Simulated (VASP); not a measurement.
Sb, 2 atoms in the cell. It takes space group P6_3/mmc (No. 194, hexagonal). Conventional cell: a = 3.420 Å, b = 3.420 Å, c = 5.250 Å, α = 90.00°, β = 90.00°, γ = 120.00°. Sb (site symmetry -6m2) has 12 Sb at 3.28 to 3.42 Å within 4.3 Å. This isn't the form of Sb at room conditions, which is rhombohedral. This cell differs from its parent crystal: strain +0.015 along x and y, -0.015 along z.

| Item | Value |
| --- | --- |
| Program | VASP 6.6.1 |
| Task | single point |
| Functional | PBE |
| Dispersion | D3(BJ) |
| Potentials or basis | VASP PAW PBE potentials, release 64 (Sb) |
| Cutoff | 520 eV |
| k mesh | 18 × 18 × 10 |
| Occupations | gaussian, width 0.15 eV |
| Spin | no spin polarisation |
| Dipole correction | no |
| Further INCAR settings | ALGO = Normal; EDIFF = 1e-06; NBANDS = 12 |

Potentials or basis: VASP PAW PBE potentials, release 64 (Sb).

Run with:

```console
$ cat potpaw_PBE.64/Sb/POTCAR > POTCAR
$ mpirun -np 1 vasp_std > vasp.out
```

Hardware: 1 thread of AMD EPYC 7R13 Processor (Zen 3), with other jobs on the host.

**Question.** How long does it take, and how much memory?

**Answer.** Wall time 95 s on 1 thread of AMD EPYC 7R13 Processor (Zen 3), on a shared host, peak memory 0.24 GiB. Counts: scf iterations 10, k points 222.
